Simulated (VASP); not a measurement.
# Hf3SnS4 in VASP: further runs

Hf3SnS4 is run at these levels: PBE; tasks: single point.

Program: VASP 6.6.1. These are calculated values, not measurements. Logs are shortened: lines on timing, memory, paths and dates and some standing lists are left out, and cuts for length are marked.

**1. The cell of the first run**

The typed cell holds 8 atoms: a = 5.677 Å, b = 5.677 Å, c = 5.677 Å, α = 109.47°, β = 109.47°, γ = 109.47°.

The cell was generated, and may not be a known phase.

**2. Single point, PBE**

The input, INCAR:

```
SYSTEM = Hf3SnS4
PREC = Accurate
ENCUT = 500
EDIFF = 1E-6
ISMEAR = 0
SIGMA = 0.15
LREAL = .FALSE.
LASPH = .TRUE.
NELM = 120
ALGO = Normal
ISIF = 2
LWAVE = .FALSE.
LCHARG = .FALSE.
GGA = PE
NBANDS = 44
GGA_COMPAT = .FALSE.
```

The input, KPOINTS:

```
regular mesh
0
G
  3 3 3
  0 0 0
```

The input, POSCAR:

```
Hf3SnS4
1.0
   -3.2774842284      3.2774842284      3.2774842284
    3.2774842284     -3.2774842284      3.2774842284
    3.2774842284      3.2774842284     -3.2774842284
Hf Sn S
3 1 4
Direct
    0.5000000000      0.0000000000      0.5000000000
    0.0000000000      0.5000000000      0.5000000000
    0.5000000000      0.5000000000      0.0000000000
    0.0000000000      0.0000000000      0.0000000000
    0.0000000000      0.0000000000      0.4995904332
    0.0000000000      0.4995904332      0.0000000000
    0.4995904332      0.0000000000      0.0000000000
    0.5004095668      0.5004095668      0.5004095668
```

Potentials or basis: VASP PAW PBE potentials, release 64 (Hf_pv, Sn_d, S).

Run with:

```bash
> cat potpaw_PBE.64/Hf_pv/POTCAR potpaw_PBE.64/Sn_d/POTCAR potpaw_PBE.64/S/POTCAR > POTCAR
> mpirun -np 1 vasp_std > vasp.out
```

OUTCAR:

```text
SYSTEM = Hf3SnS4
   PREC = Accurate
   ENCUT = 500
   EDIFF = 1E-6
   ISMEAR = 0
   LREAL = .FALSE.
   LASPH = .TRUE.
   NELM = 120
   ISIF = 2
   GGA = PE

 ion  position               nearest neighbor table
   1  0.500  0.000  0.500-   6 2.84   8 2.84   7 2.84   5 2.84   5 2.84   8 2.84   7 2.84   6 2.84
                             3 3.28   3 3.28   4 3.28   4 3.28   2 3.28   2 3.28
   2  0.000  0.500  0.500-   7 2.84   8 2.84   6 2.84   5 2.84   5 2.84   6 2.84   8 2.84   7 2.84
                             3 3.28   4 3.28   4 3.28   3 3.28   1 3.28   1 3.28
   3  0.500  0.500  0.000-   5 2.84   8 2.84   7 2.84   6 2.84   8 2.84   6 2.84   7 2.84   5 2.84
                             2 3.28   1 3.28   4 3.28   2 3.28   4 3.28   1 3.28
   4  0.000  0.000  0.000-   5 2.84   6 2.84   7 2.84   8 2.84   8 2.84   5 2.84   6 2.84   7 2.84
                             2 3.28   3 3.28   2 3.28   1 3.28   1 3.28   3 3.28
   5  0.000  0.000  0.500-   4 2.84   3 2.84   1 2.84   2 2.84   2 2.84   1 2.84   3 2.84   4 2.84

   6  0.000  0.500  0.000-   4 2.84   3 2.84   2 2.84   1 2.84   2 2.84   3 2.84   1 2.84   4 2.84

   7  0.500  0.000  0.000-   4 2.84   3 2.84   1 2.84   2 2.84   1 2.84   3 2.84   2 2.84   4 2.84

   8  0.500  0.500  0.500-   4 2.84   3 2.84   1 2.84   2 2.84   3 2.84   1 2.84   2 2.84   4 2.84

  LATTYP: Found a body centered cubic cell.
 ALAT       =     6.5549684568

  Lattice vectors:

 A1 = (  -3.2774842284,   3.2774842284,   3.2774842284)
 A2 = (   3.2774842284,  -3.2774842284,   3.2774842284)
 A3 = (   3.2774842284,   3.2774842284,  -3.2774842284)

Analysis of symmetry for initial positions (statically):
=====================================================================
 Subroutine PRICEL returns:
 Original cell was already a primitive cell.

 Routine SETGRP: Setting up the symmetry group for a
 body centered cubic supercell.

 Subroutine GETGRP returns: Found 24 space group operations
 (whereof 24 operations were pure point group operations)
 out of a pool of 48 trial point group operations.

The static configuration has the point symmetry T_d .

Analysis of symmetry for dynamics (positions and initial velocities):
=====================================================================
 Subroutine PRICEL returns:
 Original cell was already a primitive cell.

 Routine SETGRP: Setting up the symmetry group for a
 body centered cubic supercell.

 Subroutine GETGRP returns: Found 24 space group operations
 (whereof 24 operations were pure point group operations)
 out of a pool of 48 trial point group operations.

The dynamic configuration has the point symmetry T_d .

 Subroutine INISYM returns: Found 24 space group operations
 (whereof 24 operations are pure point group operations),
 and found     1 'primitive' translations

----------------------------------------------------------------------------------------

                                     Primitive cell

  volume of cell :     140.8257

  direct lattice vectors                    reciprocal lattice vectors
    -3.277484228  3.277484228  3.277484228     0.000000000  0.152556035  0.152556035
     3.277484228 -3.277484228  3.277484228     0.152556035  0.000000000  0.152556035
     3.277484228  3.277484228 -3.277484228     0.152556035  0.152556035  0.000000000

  length of vectors
     5.676769205  5.676769205  5.676769205     0.215746814  0.215746814  0.215746814

  position of ions in fractional coordinates (direct lattice)
     0.500000000  0.000000000  0.500000000
     0.000000000  0.500000000  0.500000000
     0.500000000  0.500000000  0.000000000
     0.000000000  0.000000000  0.000000000
     0.000000000  0.000000000  0.499590433
     0.000000000  0.499590433  0.000000000
     0.499590433  0.000000000  0.000000000
     0.500409567  0.500409567  0.500409567

  ion indices of the primitive-cell ions
   primitive index   ion index
                 1           1
                 2           2
                 3           3
                 4           4
                 5           5
                 6           6
                 7           7
                 8           8

----------------------------------------------------------------------------------------

 KPOINTS: regular mesh

Automatic generation of k-mesh.
 Grid dimensions read from file:
 generate k-points for:    3    3    3

 Generating k-lattice:

  Cartesian coordinates                     Fractional coordinates (reciprocal lattice)
     0.000000000  0.050852012  0.050852012     0.333333333  0.000000000  0.000000000
     0.050852012  0.000000000  0.050852012     0.000000000  0.333333333  0.000000000
     0.050852012  0.050852012  0.000000000     0.000000000  0.000000000  0.333333333

  Length of vectors
     0.071915605  0.071915605  0.071915605

  Shift w.r.t. Gamma in fractional coordinates (k-lattice)
     0.000000000  0.000000000  0.000000000

 Subroutine IBZKPT returns following result:
 ===========================================

 Found      4 irreducible k-points:

 Following reciprocal coordinates:
            Coordinates               Weight
  0.000000  0.000000  0.000000      1.000000
  0.333333  0.000000  0.000000     12.000000
  0.333333  0.333333  0.000000      8.000000
 -0.333333  0.333333  0.333333      6.000000
   k-points           NKPTS =      4   k-points in BZ     NKDIM =      4   number of bands    NBANDS=     44
   number of dos      NEDOS =    301   number of ions     NIONS =      8
   total plane-waves  NPLWV =  74088
   dimension x,y,z NGX =    42 NGY =   42 NGZ =   42
   dimension x,y,z NGXF=    84 NGYF=   84 NGZF=   84
   ions per type =               3   1   4
   NGX,Y,Z   is equivalent  to a cutoff of  12.30, 12.30, 12.30 a.u.
   NGXF,Y,Z  is equivalent  to a cutoff of  24.60, 24.60, 24.60 a.u.
 SYSTEM =  Hf3SnS4
   PREC   = accura    normal or accurate (medium, high low for compatibility)
   ISTART =      0    job   : 0-new  1-cont  2-samecut
   ICHARG =      2    charge: 1-file 2-atom 10-const
   ISPIN  =      1    spin polarized calculation?
   LNONCOLLINEAR =      F non collinear calculations
   LSORBIT =      F    spin-orbit coupling
   LASPH  =      T    aspherical Exc in radial PAW
   ENCUT  =  500.0 eV  36.75 Ry    6.06 a.u.  10.35 10.35 10.35*2*pi/ulx,y,z
   NELM   =    120;   NELMIN=  2; NELMDL= -5     # of ELM steps
   EDIFF  = 0.1E-05   stopping-criterion for ELM
   LREAL  =      F    real-space projection
   EDIFFG = 0.1E-04   stopping-criterion for IOM
   NSW    =      0    number of steps for IOM
   IBRION =     -1    ionic relax: 0-MD 1-quasi-New 2-CG
   NFREE  =      0    steps in history (QN), initial steepest desc. (CG)
   ISIF   =      2    stress and relaxation
   ISYM   =      2    0-nonsym 1-usesym 2-fastsym
   POTIM  = 0.5000    time-step for ionic-motion
   TEBEG  =    0.0;   TEEND  =   0.0 temperature during run
   PSTRESS=    0.0 pullay stress
   NELECT =      68.0000    total number of electrons
   NUPDOWN=      -1.0000    fix difference up-down
   EMIN   =  10.00;   EMAX   =-10.00  energy-range for DOS
   EFERMI =   0.00;   METHOD = LEGACY
   ISMEAR =     0;   SIGMA  =   0.15  broadening in eV -4-tet -1-fermi 0-gaus
   EFERMI_NEDOS =   21; number of points for ismear=-14 and -15
   IALGO  =     38    algorithm
   IMIX   =      4    mixing-type and parameters
     AMIX     =   0.40;   BMIX     =  1.00
     AMIX_MAG =   1.60;   BMIX_MAG =  1.00
  volume/ion in A,a.u.               =      17.60       118.79
  Fermi-wavevector in a.u.,A,eV,Ry     =   1.284351  2.427072 22.443606  1.649558
  Thomas-Fermi vector in A             =   2.416550
   LORBIT       =      0    0 simple, 1 ext, 2 COOP (PROOUT), +10 PAW based schemes
   GGA     = PE    functional components
   LHFCALC =     F    Hartree Fock is set to
   AEXX    =    0.0000 exact exchange contribution
   IVDW    =     0    specifies the selected vdW correction
   LEPSILON=     F    determine dielectric tensor
   LRPA    =     F    only Hartree local field effects (RPA)
 non-spin polarized calculation
 Gauss-broadening in eV      SIGMA  =   0.15
  energy-cutoff  :      500.00
  volume of cell :      140.83
 maximum number of plane-waves:      3595
 NGX is ok and might be reduce to    42
   NGX = 21   NGY = 21   NGZ = 21

 number of electron      68.0000003 magnetization

 Free energy of the ion-electron system (eV)
  ---------------------------------------------------
  ext. energy  EPLUGINS =         0.00000000
  ---------------------------------------------------
  free energy    TOTEN  =       -55.04109071 eV

  energy without entropy =      -54.93510223  energy(sigma->0) =      -54.98809647

 E-fermi :   8.8087     XC(G=0): -11.5629

 val. band max:        8.7359417331   @ k =   0.3333   0.0000   0.0000
 cond. band min:       8.8168271244   @ k =  -0.3333   0.3333   0.3333
 fundamental gap:      0.0808853913
 Fermi energy:         8.8087436493

 k-point     1 :       0.0000    0.0000    0.0000
  band No.  band energies     occupation
      1     -23.1973      2.00000
      2     -23.1973      2.00000
      3     -23.1973      2.00000
      4     -23.0866      2.00000
      5     -23.0866      2.00000
      6     -23.0866      2.00000
[... 36 lines left out ...]
     43      10.7487      0.00000
     44      10.7487      0.00000

 k-point     2 :       0.3333    0.0000    0.0000
  band No.  band energies     occupation
      1     -23.1996      2.00000
      2     -23.1274      2.00000
      3     -23.1211      2.00000
      4     -23.0913      2.00000
      5     -23.0859      2.00000
      6     -23.0826      2.00000
[... 36 lines left out ...]
     43      11.6923      0.00000
     44      12.2985      0.00000

 k-point     3 :       0.3333    0.3333    0.0000
  band No.  band energies     occupation
      1     -23.1352      2.00000
      2     -23.1278      2.00000
      3     -23.1278      2.00000
      4     -23.0888      2.00000
      5     -23.0765      2.00000
      6     -23.0765      2.00000
[... 36 lines left out ...]
     43      11.6315      0.00000
     44      12.2987      0.00000

 k-point     4 :      -0.3333    0.3333    0.3333
  band No.  band energies     occupation
      1     -23.2076      2.00000
      2     -23.2076      2.00000
      3     -23.1439      2.00000
      4     -23.0805      2.00000
      5     -23.0805      2.00000
      6     -23.0690      2.00000
[... 36 lines left out ...]
     43      12.0971      0.00000
     44      12.2979      0.00000

------------------------ aborting loop because EDIFF is reached ----------------------------------------

  FORCE on cell =-STRESS in cart. coord.  units (eV):
  Direction    XX          YY          ZZ          XY          YZ          ZX
  --------------------------------------------------------------------------------------
  -------------------------------------------------------------------------------------
  Total       -0.1943843     -0.1943843     -0.1943843      0.0000000      0.0000000      0.0000000
  in kB       -2.2115149     -2.2115149     -2.2115149      0.0000000      0.0000000      0.0000000
  external PRESSURE =      -2.2115149 kB  Pullay stress =       0.0000000 kB

 VOLUME and BASIS-vectors are now :
 -----------------------------------------------------------------------------
  energy-cutoff  :      500.00
  volume of cell :      140.83
      direct lattice vectors                 reciprocal lattice vectors
    -3.277484228  3.277484228  3.277484228     0.000000000  0.152556035  0.152556035
     3.277484228 -3.277484228  3.277484228     0.152556035  0.000000000  0.152556035
     3.277484228  3.277484228 -3.277484228     0.152556035  0.152556035  0.000000000

 POSITION                                       TOTAL-FORCE (eV/Angst)
 -----------------------------------------------------------------------------------
      0.00000      3.27748      0.00000         0.000000     -0.000000      0.000000
      3.27748      0.00000      0.00000         0.000000     -0.000000      0.000000
      0.00000      0.00000      3.27748         0.000000     -0.000000      0.000000
      0.00000      0.00000      0.00000         0.000000     -0.000000      0.000000
      1.63740      1.63740     -1.63740         0.009275      0.009275     -0.009275
      1.63740     -1.63740      1.63740         0.009275     -0.009275      0.009275
     -1.63740      1.63740      1.63740        -0.009275      0.009275      0.009275
      1.64008      1.64008      1.64008        -0.009275     -0.009275     -0.009275
 -----------------------------------------------------------------------------------
    total drift:                                0.000001      0.000001      0.000001

  FREE ENERGIE OF THE ION-ELECTRON SYSTEM (eV)
  ---------------------------------------------------
  free  energy   TOTEN  =       -55.0410907052 eV

  energy  without entropy=      -54.9351022339  energy(sigma->0) =      -54.98809647
```

Wall time 72 s (1 thread of Intel Xeon 8259CL, shared host); peak memory 0.26 GiB.

What came out:

```yaml
Free_energy: -55.0411 eV
Pressure: -0.2 GPa
Largest_force: 0.016 eV/Å
Band_gap_on_the_k_mesh: zero (bands 34 and 35 overlap by 1.07 eV)
```

Forces in eV/Å, atoms in the order of the input:
```
Hf   0.000  0.000  0.000
Hf   0.000  0.000  0.000
Hf   0.000  0.000  0.000
Sn   0.000  0.000  0.000
S    0.009  0.009 -0.009
S    0.009 -0.009  0.009
S   -0.009  0.009  0.009
S   -0.009 -0.009 -0.009
```

Caveat: the k points lie up to 0.45 Å⁻¹ apart, too coarse for converged energies and pressures of a metal; spin-orbit coupling is left out, which moves the levels of the heavy elements.

**3. Single point, PBE**

This run uses another cell than the first one, of 17.78 Å³/atom.

The input, INCAR:

```
PREC = Accurate
ENCUT = 500
EDIFF = 1E-6
ISMEAR = 0
SIGMA = 0.15
LREAL = False
LASPH = True
NELM = 120
ALGO = Normal
ISIF = 2
LWAVE = False
LCHARG = True
GGA = PE
LELF = True
LVHAR = True
NBANDS = 44
GGA_COMPAT = False
```

The input, KPOINTS:

```
Automatic mesh
0
Gamma
  3 3 3
```

The input, POSCAR:

```
Hf3SnS4
1.0
   -3.2883423630      3.2883423630      3.2883423630
    3.2883423630     -3.2883423630      3.2883423630
    3.2883423630      3.2883423630     -3.2883423630
Hf Sn S
3 1 4
Direct
    0.0000000000      0.5000000000      0.5000000000
    0.5000000000      0.0000000000      0.5000000000
    0.5000000000      0.5000000000      0.0000000000
    0.0000000000      0.0000000000      0.0000000000
    0.5000000000      0.5000000000      0.5000000000
    0.0000000000      0.0000000000      0.5000000000
    0.0000000000      0.5000000000      0.0000000000
    0.5000000000      0.0000000000      0.0000000000
```

Potentials or basis: VASP PAW PBE potentials, release 64 (Hf_pv, Sn_d, S).

Run with:

```bash
> cat potpaw_PBE.64/Hf_pv/POTCAR potpaw_PBE.64/Sn_d/POTCAR potpaw_PBE.64/S/POTCAR > POTCAR
> mpirun -np 1 vasp_std > vasp.out
```

It took 74 s on 1 thread of Intel Xeon 8259CL, shared host; peak memory 0.26 GiB.

It converged, with:

```
Free energy            : -55.0356 eV
Pressure               : -1.3 GPa
Band gap on the k mesh : zero (bands 34 and 35 overlap by 1.04 eV)
```

Levels at points of the mesh, in eV from the Fermi level:
```tsv
k point	band 31	band 32	band 33	band 34	band 35	band 36	band 37	band 38
(0.00, 0.00, 0.00)	-2.01	-2.01	-1.90	-1.04	-1.04	-0.83	0.46	0.46
```

Caveat: the k points lie up to 0.45 Å⁻¹ apart, too coarse for converged energies and pressures of a metal; spin-orbit coupling is left out, which moves the levels of the heavy elements.

The gap in the log of VASP goes by the Fermi energy; the results here count the filled bands.